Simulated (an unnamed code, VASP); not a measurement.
**RbH2 in VASP and in the unnamed code**

The input INCAR:

```
SYSTEM = RbH2
PREC     = Accurate       ! precision mode
ENCUT    = 600            ! plane-wave cutoff, eV
EDIFF    = 1E-6           ! SCF threshold, eV
ISMEAR   = 0              ! smearing method
SIGMA    = 0.1            ! smearing width, eV
LREAL    = .False.        ! projectors in reciprocal space
LASPH    = .True.         ! aspherical terms in the spheres
NELM     = 60             ! most SCF steps
ALGO     = Normal         ! electronic algorithm
ISIF     = 3              ! what is computed and relaxed
LWAVE    = .False.        ! write WAVECAR
LCHARG   = .False.        ! write CHGCAR
GGA      = PE             ! functional
IBRION   = 2              ! ionic algorithm
NSW      = 90             ! ionic steps
EDIFFG   = -0.04          ! ionic threshold
```

File KPOINTS:

```
regular mesh
0
Gamma
  6 6 4
  0 0 0
```

File POSCAR:

```
RbH2
1.0
    2.4769580000     -2.4901413200      0.0000000000
    2.4769580000      2.4901413200      0.0000000000
    0.0000000000      0.0000000000      5.3000437600
Rb H
2 4
Direct
    0.0000000000      0.5000000000      0.0000000000
    0.5000000000      0.0000000000      0.5000000000
    0.7845240200      0.7845240200      0.7500000000
    0.2154759800      0.2154759800      0.7500000000
    0.2154759800      0.2154759800      0.2500000000
    0.7845240200      0.7845240200      0.2500000000
```

Input for the unnamed code:

```yaml
crystal:
  lattice:
    - [2.476958, -2.49014132, 0.0]
    - [2.476958, 2.49014132, 0.0]
    - [0.0, 0.0, 5.30004376]
  atoms:
    - { symbol: Rb, position: [0.0, 0.5, 0.0] }
    - { symbol: Rb, position: [0.5, 0.0, 0.5] }
    - { symbol: H, position: [0.78452402, 0.78452402, 0.75] }
    - { symbol: H, position: [0.21547598, 0.21547598, 0.75] }
    - { symbol: H, position: [0.21547598, 0.21547598, 0.25] }
    - { symbol: H, position: [0.78452402, 0.78452402, 0.25] }
basis:
  ecutwfc: 420
kpoints:
  mp_grid: { grid: [6, 6, 4] }
hamiltonian:
  xc: pbe
scf:
  occupations: { method: gaussian, width: 0.1 }
  lower_state_search: "off"
output:
  forces: true
  stress: true
  eigenvalues: true
relax:
  adjacent_minimum: "off"
  f_tol: 0.04
  max_steps: 70
  cell: { stress_tol: 0.4 }
```

Alike in both runs: task relaxation of cell and atoms; functional PBE; k mesh 6 × 6 × 4; occupations gaussian, width 0.1 eV; no spin polarisation.

```csv
,VASP,unnamed code
version,VASP 6.6.1,unnamed code
potentials or method,"VASP PAW PBE potentials, release 64 (Rb_sv, H), cutoff 600 eV","scalar-relativistic, plane waves, PAW"
valence electrons in the cell,22,22
```

The unnamed code gave:

- gap on the k mesh at the Fermi level, each at its own relaxed structure (eV): none
- relaxed volume (Å³/atom): 36.64
- relaxed cell length with the largest relative difference (Å): 5.987

Question: Which values does VASP return?

Answer: gap on the k mesh at the Fermi level, each at its own relaxed structure (eV): none; relaxed volume (Å³/atom): 27.37; relaxed cell length with the largest relative difference (Å): 5.254.

A gap of «none» marks a metal or a gap that the smearing closes. One of these differences is far larger than is usual between the two programs; its cause wasn't traced.

Noted on VASP's run: the volume moved by over 15 %.

Run times:

|  | VASP | unnamed code |
| --- | --- | --- |
| wall time | not given | 213 s |
| run on | 1 core | 1 thread |
| processor | virtual AMD Turin | AMD EPYC (Zen 3) |
| launch command | `mpirun -np 1 vasp_std > vasp.out` | `dft run input.yaml --threads 1 --pin off --max-ram 2560MiB --backend cpu --events-out ev --progress --plain --runs-dir out` |

Each run was timed once on a host shared with other jobs, which can slow it. The unnamed code's time covers its whole relaxation, of 25 steps. The unnamed code was a development build. These times show the scale of the cost.
